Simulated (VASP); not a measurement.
# GaN (F-43m) in VASP: a series of runs

GaN is run at these levels: LDA; tasks: single point, relaxation of cell and atoms.

Program: VASP 6.6.1. These are calculated values, not measurements. Logs are shortened: lines on timing, memory, paths and dates and some standing lists are left out, and cuts for length are marked.

### 1 The cell of the first run

The structure is cubic, space group F-43m (No. 216). Conventional cell: a = 4.485 Å, b = 4.485 Å, c = 4.485 Å, α = 90.00°, β = 90.00°, γ = 90.00°. Ga (site symmetry -43m) has 4 N at 1.94 Å within 2.6 Å. N (site symmetry -43m) has 4 Ga at 1.94 Å within 2.6 Å.

### 2 Single point, LDA (11.28 Å³/atom)

Input file INCAR:

```
SYSTEM = GaN
ALGO     = Normal         ! electronic algorithm
EDIFF    = 1E-6           ! SCF threshold, eV
ENCUT    = 520            ! plane-wave cutoff, eV
ISIF     = 2              ! what is computed and relaxed
ISMEAR   = 0              ! smearing method
LASPH    = .TRUE.         ! aspherical terms in the spheres
LCHARG   = .FALSE.        ! write CHGCAR
LREAL    = .FALSE.        ! projectors in reciprocal space
LWAVE    = .FALSE.        ! write WAVECAR
NBANDS   = 16             ! bands
NELM     = 80             ! most SCF steps
PREC     = Accurate       ! precision mode
SIGMA    = 0.01           ! smearing width, eV
```

Input file KPOINTS:

```
k-points
0
G
  10 10 10
  0 0 0
```

Input file POSCAR:

```
GaN
1.0
    0.0000000000      2.2424542489      2.2424542489
    2.2424542489      0.0000000000      2.2424542489
    2.2424542489      2.2424542489      0.0000000000
Ga N
1 1
Direct
    0.0000000000      0.0000000000      0.0000000000
    0.7500000000      0.7500000000      0.7500000000
```

Potentials or basis: VASP PAW LDA potentials, release 64 (Ga_d, N).

Run with:

```
> cat potpaw_LDA.64/Ga_d/POTCAR potpaw_LDA.64/N/POTCAR > POTCAR
> mpirun -np 1 vasp_std > vasp.out
```

OUTCAR:

```text
SYSTEM = GaN
   EDIFF = 1E-6
   ENCUT = 520
   ISIF = 2
   ISMEAR = 0
   LASPH = .TRUE.
   LREAL = .FALSE.
   NELM = 80
   PREC = Accurate

 ion  position               nearest neighbor table
   1  0.000  0.000  0.000-   2 1.94   2 1.94   2 1.94   2 1.94
   2  0.750  0.750  0.750-   1 1.94   1 1.94   1 1.94   1 1.94

  LATTYP: Found a face centered cubic cell.
 ALAT       =     4.4849084978

  Lattice vectors:

 A1 = (   0.0000000000,   2.2424542489,   2.2424542489)
 A2 = (   2.2424542489,   0.0000000000,   2.2424542489)
 A3 = (   2.2424542489,   2.2424542489,   0.0000000000)

Analysis of symmetry for initial positions (statically):
=====================================================================
 Subroutine PRICEL returns:
 Original cell was already a primitive cell.

 Routine SETGRP: Setting up the symmetry group for a
 face centered cubic supercell.

 Subroutine GETGRP returns: Found 24 space group operations
 (whereof 24 operations were pure point group operations)
 out of a pool of 48 trial point group operations.

The static configuration has the point symmetry T_d .

Analysis of symmetry for dynamics (positions and initial velocities):
=====================================================================
 Subroutine PRICEL returns:
 Original cell was already a primitive cell.

 Routine SETGRP: Setting up the symmetry group for a
 face centered cubic supercell.

 Subroutine GETGRP returns: Found 24 space group operations
 (whereof 24 operations were pure point group operations)
 out of a pool of 48 trial point group operations.

The dynamic configuration has the point symmetry T_d .

 Subroutine INISYM returns: Found 24 space group operations
 (whereof 24 operations are pure point group operations),
 and found     1 'primitive' translations

----------------------------------------------------------------------------------------

                                     Primitive cell

  volume of cell :      22.5528

  direct lattice vectors                    reciprocal lattice vectors
     0.000000000  2.242454249  2.242454249    -0.222969989  0.222969989  0.222969989
     2.242454249  0.000000000  2.242454249     0.222969989 -0.222969989  0.222969989
     2.242454249  2.242454249  0.000000000     0.222969989  0.222969989 -0.222969989

  length of vectors
     3.171309212  3.171309212  3.171309212     0.386195350  0.386195350  0.386195350

  position of ions in fractional coordinates (direct lattice)
     0.000000000  0.000000000  0.000000000
     0.750000000  0.750000000  0.750000000

  ion indices of the primitive-cell ions
   primitive index   ion index
                 1           1
                 2           2

----------------------------------------------------------------------------------------

 KPOINTS: k-points

Automatic generation of k-mesh.
 Grid dimensions read from file:
 generate k-points for:   10   10   10

 Generating k-lattice:

  Cartesian coordinates                     Fractional coordinates (reciprocal lattice)
    -0.022296999  0.022296999  0.022296999     0.100000000  0.000000000  0.000000000
     0.022296999 -0.022296999  0.022296999     0.000000000  0.100000000  0.000000000
     0.022296999  0.022296999 -0.022296999     0.000000000  0.000000000  0.100000000

  Length of vectors
     0.038619535  0.038619535  0.038619535

  Shift w.r.t. Gamma in fractional coordinates (k-lattice)
     0.000000000  0.000000000  0.000000000

 Subroutine IBZKPT returns following result:
 ===========================================

 Found     47 irreducible k-points:

 Following reciprocal coordinates:
            Coordinates               Weight
  0.000000  0.000000  0.000000      1.000000
  0.100000  0.000000  0.000000      8.000000
  0.200000  0.000000  0.000000      8.000000
  0.300000  0.000000  0.000000      8.000000
  0.400000  0.000000  0.000000      8.000000
  0.500000  0.000000  0.000000      4.000000
[... 16 lines left out ...]
  0.300000  0.300000  0.000000      6.000000
  0.400000  0.300000  0.000000     24.000000
 [... further k-points ...]
   k-points           NKPTS =     47   k-points in BZ     NKDIM =     47   number of bands    NBANDS=     16
   number of dos      NEDOS =    301   number of ions     NIONS =      2
   total plane-waves  NPLWV =  13824
   dimension x,y,z NGX =    24 NGY =   24 NGZ =   24
   dimension x,y,z NGXF=    48 NGYF=   48 NGZF=   48
   ions per type =               1   1
   NGX,Y,Z   is equivalent  to a cutoff of  12.58, 12.58, 12.58 a.u.
   NGXF,Y,Z  is equivalent  to a cutoff of  25.16, 25.16, 25.16 a.u.
 SYSTEM =  GaN
   PREC   = accura    normal or accurate (medium, high low for compatibility)
   ISTART =      0    job   : 0-new  1-cont  2-samecut
   ICHARG =      2    charge: 1-file 2-atom 10-const
   ISPIN  =      1    spin polarized calculation?
   LNONCOLLINEAR =      F non collinear calculations
   LSORBIT =      F    spin-orbit coupling
   LASPH  =      T    aspherical Exc in radial PAW
   ENCUT  =  520.0 eV  38.22 Ry    6.18 a.u.   5.90  5.90  5.90*2*pi/ulx,y,z
   NELM   =     80;   NELMIN=  2; NELMDL= -5     # of ELM steps
   EDIFF  = 0.1E-05   stopping-criterion for ELM
   LREAL  =      F    real-space projection
   EDIFFG = 0.1E-04   stopping-criterion for IOM
   NSW    =      0    number of steps for IOM
   IBRION =     -1    ionic relax: 0-MD 1-quasi-New 2-CG
   NFREE  =      0    steps in history (QN), initial steepest desc. (CG)
   ISIF   =      2    stress and relaxation
   ISYM   =      2    0-nonsym 1-usesym 2-fastsym
   POTIM  = 0.5000    time-step for ionic-motion
   TEBEG  =    0.0;   TEEND  =   0.0 temperature during run
   PSTRESS=    0.0 pullay stress
   NELECT =      18.0000    total number of electrons
   NUPDOWN=      -1.0000    fix difference up-down
   EMIN   =  10.00;   EMAX   =-10.00  energy-range for DOS
   EFERMI =   0.00;   METHOD = LEGACY
   ISMEAR =     0;   SIGMA  =   0.01  broadening in eV -4-tet -1-fermi 0-gaus
   EFERMI_NEDOS =   21; number of points for ismear=-14 and -15
   IALGO  =     38    algorithm
   IMIX   =      4    mixing-type and parameters
     AMIX     =   0.40;   BMIX     =  1.00
     AMIX_MAG =   1.60;   BMIX_MAG =  1.00
  volume/ion in A,a.u.               =      11.28        76.10
  Fermi-wavevector in a.u.,A,eV,Ry     =   1.518560  2.869663 31.375385  2.306026
  Thomas-Fermi vector in A             =   2.627665
   LORBIT       =      0    0 simple, 1 ext, 2 COOP (PROOUT), +10 PAW based schemes
   GGA     = CA    functional components
   LHFCALC =     F    Hartree Fock is set to
   AEXX    =    0.0000 exact exchange contribution
   IVDW    =     0    specifies the selected vdW correction
   LEPSILON=     F    determine dielectric tensor
   LRPA    =     F    only Hartree local field effects (RPA)
 non-spin polarized calculation
 Gauss-broadening in eV      SIGMA  =   0.01
  energy-cutoff  :      520.00
  volume of cell :       22.55
 maximum number of plane-waves:       620
   NGX = 11   NGY = 11   NGZ = 11

 number of electron      18.0000011 magnetization

 Free energy of the ion-electron system (eV)
  ---------------------------------------------------
  ext. energy  EPLUGINS =         0.00000000
  ---------------------------------------------------
  free energy    TOTEN  =       -13.94159259 eV

  energy without entropy =      -13.94159259  energy(sigma->0) =      -13.94159259

 E-fermi :   5.2871     XC(G=0): -12.1971

 val. band max:        5.1946360481   @ k =   0.0000   0.0000   0.0000
 cond. band min:       7.0381142419   @ k =   0.0000   0.0000   0.0000
 fundamental gap:      1.8434781937
 Fermi energy:         5.2871243196

 k-point     1 :       0.0000    0.0000    0.0000
  band No.  band energies     occupation
      1     -10.7367      2.00000
      2      -8.3729      2.00000
      3      -8.3729      2.00000
      4      -8.3729      2.00000
      5      -8.0399      2.00000
      6      -8.0399      2.00000
[... 8 lines left out ...]
     15      23.9875      0.00000
     16      23.9875      0.00000

 k-point     2 :       0.1000    0.0000    0.0000
  band No.  band energies     occupation
      1     -10.6217      2.00000
      2      -8.3587      2.00000
      3      -8.3587      2.00000
      4      -8.3333      2.00000
      5      -8.0413      2.00000
      6      -8.0413      2.00000
[... 8 lines left out ...]
     15      22.7193      0.00000
     16      22.7193      0.00000

 k-point     3 :       0.2000    0.0000    0.0000
  band No.  band energies     occupation
      1     -10.3352      2.00000
      2      -8.3259      2.00000
      3      -8.3259      2.00000
      4      -8.1622      2.00000
      5      -8.0401      2.00000
      6      -8.0401      2.00000
[... 8 lines left out ...]
     15      21.9500      0.00000
     16      21.9500      0.00000

 k-point     4 :       0.3000    0.0000    0.0000
  band No.  band energies     occupation
      1     -10.0412      2.00000
      2      -8.2968      2.00000
      3      -8.2968      2.00000
      4      -8.0259      2.00000
      5      -8.0259      2.00000
      6      -7.7325      2.00000
[... 8 lines left out ...]
     15      22.4333      0.00000
     16      22.4334      0.00000

 k-point     5 :       0.4000    0.0000    0.0000
  band No.  band energies     occupation
      1      -9.8763      2.00000
      2      -8.2844      2.00000
      3      -8.2844      2.00000
      4      -8.0023      2.00000
      5      -8.0023      2.00000
      6      -7.0617      2.00000
[... 8 lines left out ...]
     15      23.8314      0.00000
     16      23.8314      0.00000

 k-point     6 :       0.5000    0.0000    0.0000
  band No.  band energies     occupation
      1      -9.8312      2.00000
      2      -8.2822      2.00000
      3      -8.2822      2.00000
      4      -7.9906      2.00000
      5      -7.9906      2.00000
      6      -6.6578      2.00000
[... 8 lines left out ...]
     15      24.8270      0.00000
     16      24.8270      0.00000

 k-point     7 :       0.1000    0.1000    0.0000
  band No.  band energies     occupation
      1     -10.5840      2.00000
      2      -8.3461      2.00000
      3      -8.3461      2.00000
      4      -8.3366      2.00000
      5      -8.0506      2.00000
      6      -8.0322      2.00000
[... 8 lines left out ...]
     15      24.1602      0.00000
     16      24.6971      0.00000

 k-point     8 :       0.2000    0.1000    0.0000
  band No.  band energies     occupation
      1     -10.3562      2.00000
      2      -8.3251      2.00000
      3      -8.3119      2.00000
      4      -8.2209      2.00000
      5      -8.0473      2.00000
      6      -8.0246      2.00000
[... 8 lines left out ...]
     15      23.7625      0.00000
     16      23.9206      0.00000

 k-point     9 :       0.3000    0.1000    0.0000
  band No.  band energies     occupation
      1     -10.0702      2.00000
      2      -8.2988      2.00000
      3      -8.2785      2.00000
      4      -8.0904      2.00000
      5      -8.0114      2.00000
      6      -7.8196      2.00000
[... 8 lines left out ...]
     15      22.9225      0.00000
     16      23.8864      0.00000
[... 172 lines left out ...]
 k-point    19 :       0.5000    0.2000    0.0000
  band No.  band energies     occupation
      1      -9.7564      2.00000
      2      -8.2664      2.00000
      3      -8.2012      2.00000
      4      -8.0847      2.00000
      5      -7.9864      2.00000
      6      -6.5470      2.00000
[... 8 lines left out ...]
     15      25.4259      0.00000
     16      25.8162      0.00000

 k-point    20 :      -0.4000    0.2000    0.0000
  band No.  band energies     occupation
      1      -9.7500      2.00000
      2      -8.2717      2.00000
      3      -8.2075      2.00000
      4      -8.0527      2.00000
      5      -8.0118      2.00000
      6      -6.4066      2.00000
[... 8 lines left out ...]
     15      23.8259      0.00000
     16      25.4755      0.00000

 k-point    21 :      -0.3000    0.2000    0.0000
  band No.  band energies     occupation
      1      -9.8074      2.00000
      2      -8.2732      2.00000
      3      -8.2261      2.00000
      4      -8.0472      2.00000
      5      -8.0445      2.00000
      6      -6.9240      2.00000
[... 8 lines left out ...]
     15      22.4303      0.00000
     16      25.8285      0.00000

 k-point    22 :      -0.2000    0.2000    0.0000
  band No.  band energies     occupation
      1      -9.9514      2.00000
      2      -8.2806      2.00000
      3      -8.2643      2.00000
      4      -8.0636      2.00000
      5      -8.0538      2.00000
      6      -7.5423      2.00000
[... 8 lines left out ...]
     15      22.4864      0.00000
     16      25.7401      0.00000

 k-point    23 :       0.3000    0.3000    0.0000
  band No.  band energies     occupation
      1      -9.8680      2.00000
      2      -8.2229      2.00000
      3      -8.1750      2.00000
      4      -8.1750      2.00000
      5      -7.9872      2.00000
      6      -7.5199      2.00000
[... 8 lines left out ...]
     15      27.3122      0.00000
     16      27.7577      0.00000

 k-point    24 :       0.4000    0.3000    0.0000
  band No.  band energies     occupation
      1      -9.7621      2.00000
      2      -8.2421      2.00000
      3      -8.1397      2.00000
      4      -8.1387      2.00000
      5      -7.9765      2.00000
      6      -7.0192      2.00000
[... 8 lines left out ...]
     15      27.6032      0.00000
     16      27.6789      0.00000

 [... further k-points ...]
[... 5 lines left out ...]
  --------------------------------------------------------------------------------------
  -------------------------------------------------------------------------------------
  Total       -0.3938485     -0.3938485     -0.3938485      0.0000000      0.0000000      0.0000000
  in kB      -27.9794397    -27.9794397    -27.9794397      0.0000000      0.0000000      0.0000000
  external PRESSURE =     -27.9794397 kB  Pullay stress =       0.0000000 kB

 VOLUME and BASIS-vectors are now :
 -----------------------------------------------------------------------------
  energy-cutoff  :      520.00
  volume of cell :       22.55
      direct lattice vectors                 reciprocal lattice vectors
     0.000000000  2.242454249  2.242454249    -0.222969989  0.222969989  0.222969989
     2.242454249  0.000000000  2.242454249     0.222969989 -0.222969989  0.222969989
     2.242454249  2.242454249  0.000000000     0.222969989  0.222969989 -0.222969989

 POSITION                                       TOTAL-FORCE (eV/Angst)
 -----------------------------------------------------------------------------------
      0.00000      0.00000      0.00000         0.000000      0.000000      0.000000
      3.36368      3.36368      3.36368        -0.000000     -0.000000     -0.000000
 -----------------------------------------------------------------------------------
    total drift:                               -0.000002     -0.000002     -0.000002

  FREE ENERGIE OF THE ION-ELECTRON SYSTEM (eV)
  ---------------------------------------------------
  free  energy   TOTEN  =       -13.9415925916 eV

  energy  without entropy=      -13.9415925916  energy(sigma->0) =      -13.94159259
```

It took 10 s on 1 thread of Intel Xeon Platinum 8259CL at 2.50GHz (Skylake/Cascade Lake), shared host; peak memory 0.13 GiB.

What came out:

```
Free energy            : -13.9416 eV
Pressure               : -2.8 GPa
Band gap on the k mesh : 1.84 eV
```

### 3 Single point, LDA

This run uses another cell than the first one, of 10.25 Å³/atom.

Input file INCAR:

```
  ALGO = Normal
  EDIFF = 1E-7
  ENCUT = 520
  ISIF = 2
  ISMEAR = 0
  LASPH = T
  LCHARG = T
  LELF = T
  LREAL = F
  LVHAR = T
  LWAVE = F
  NBANDS = 16
  NELM = 60
  PREC = Accurate
  SIGMA = 0.01
```

Input file KPOINTS:

```
k-points
0
Gamma
  12 12 12
```

Input file POSCAR:

```
GaN
1.0
    0.0000000000      2.1723378685      2.1723378685
    2.1723378685      0.0000000000      2.1723378685
    2.1723378685      2.1723378685      0.0000000000
Ga N
1 1
Direct
    0.0000000000      0.0000000000      0.0000000000
    0.7500000000      0.7500000000      0.7500000000
```

Potentials or basis: VASP PAW LDA potentials, release 64 (Ga_d, N).

Run with:

```
> cat potpaw_LDA.64/Ga_d/POTCAR potpaw_LDA.64/N/POTCAR > POTCAR
> mpirun -np 1 vasp_std > vasp.out
```

It took 16 s on 1 thread of Intel Xeon Platinum 8259CL at 2.50GHz (Skylake/Cascade Lake), shared host; peak memory 0.14 GiB.

It converged, with:

```yaml
Free_energy: -13.8455 eV
Pressure: 19.5 GPa
Band_gap_on_the_k_mesh: 2.46 eV
```

Levels at points of the mesh, in eV from the valence-band top:
| k point | band 5 | band 6 | band 7 | band 8 | band 9 | band 10 | band 11 | band 12 | band 13 | band 14 |
| --- | --- | --- | --- | --- | --- | --- | --- | --- | --- | --- |
| (0.00, 0.00, 0.00) | -13.27 | -13.27 | 0.00 | 0.00 | 0.00 | 2.46 | 10.80 | 10.80 | 10.80 | 18.77 |
| (0.50, 0.00, 0.00) | -13.20 | -11.89 | -7.89 | -1.13 | -1.13 | 5.31 | 9.13 | 10.77 | 10.77 | 16.35 |
| (0.50, 0.50, 0.00) | -13.16 | -11.43 | -6.68 | -3.15 | -3.15 | 3.27 | 7.11 | 12.33 | 14.94 | 14.94 |

Caveat: the cell stands under pressure.

### 4 Relaxation of cell and atoms, LDA, target pressure 7 GPa, at which the enthalpy is minimised

This run uses another cell than the first one, of 11.06 Å³/atom.

Input file INCAR:

```
PREC = Accurate ; ENCUT = 600
EDIFF = 1E-6 ; ISMEAR = 0
SIGMA = 0.01 ; LREAL = False
LASPH = True ; NELM = 60
ALGO = Normal ; ISIF = 3
LWAVE = False ; LCHARG = False
GGA = CA ; IBRION = 2
NSW = 80 ; EDIFFG = -0.001
PSTRESS = 70.0
```

Input file KPOINTS:

```
Automatic mesh
0
Gamma
  10 10 10
```

Input file POSCAR:

```
GaN
1.0
    0.0000000000      2.2277008333      2.2277008333
    2.2277008333      0.0000000000      2.2277008333
    2.2277008333      2.2277008333      0.0000000000
Ga N
1 1
Direct
    0.0000000000      0.0000000000      0.0000000000
    0.7500000000      0.7500000000      0.7500000000
```

Run with:

```
> cat potpaw_LDA.64/Ga_d/POTCAR potpaw_LDA.64/N/POTCAR > POTCAR
> mpirun -np 1 vasp_std > vasp.out
```

Run time: 60 s. Hardware: 1 thread of Intel Xeon Platinum 8259CL at 2.50GHz (Skylake/Cascade Lake), shared host; peak memory 0.16 GiB.

Results (log left out):

```yaml
Free_energy: -13.9294 eV
Relaxed_volume: 10.76 Å³/atom
Relaxed_cell: a = 3.122 Å, b = 3.122 Å, c = 3.122 Å, α = 60.00°, β = 60.00°, γ = 60.00°
Space_group_after_relaxing_to_0.1_Å: F-43m (No. 216)
Energy_change_on_relaxing_the_run_minimises_the_enthalpy: +7.3 meV/atom
Ionic_steps: 6
Pressure_after_relaxing: 7.0 GPa
Band_gap_on_the_k_mesh: 2.15 eV
```

The path:
```csv
step,energy change (eV),largest force (eV/Å),pressure (GPa),volume (Å³)
1,0.0000,0.0000,1.00,22.11
2,0.0626,0.0000,15.14,20.81
3,0.0145,0.0000,6.95,21.52
4,0.0150,0.0000,7.08,21.51
5,0.0143,0.0000,6.87,21.52
6,0.0147,0.0000,7.00,21.51
```

Final structure:
```
Ga N
1.0
     0.00000    2.20739    2.20739
     2.20739    0.00000    2.20739
     2.20739    2.20739    0.00000
Ga N
1 1
Direct
  0.00000 0.00000 0.00000
  0.75000 0.75000 0.75000
```

Levels at points of the mesh, in eV from the valence-band top:
```csv
k point,band 6,band 7,band 8,band 9,band 10,band 11,band 12,band 13
"(0.00, 0.00, 0.00)",-13.24,0.00,0.00,0.00,2.15,10.50,10.50,10.50
"(0.50, 0.00, 0.00)",-11.87,-7.54,-1.06,-1.06,4.97,8.90,10.52,10.52
"(0.50, 0.50, 0.00)",-11.40,-6.47,-2.96,-2.96,3.26,6.84,11.96,14.42
```

Caveat: the cell is relaxed towards a set pressure, so the run minimises the enthalpy, not the energy.

(Part 1 of 2 ends here.)
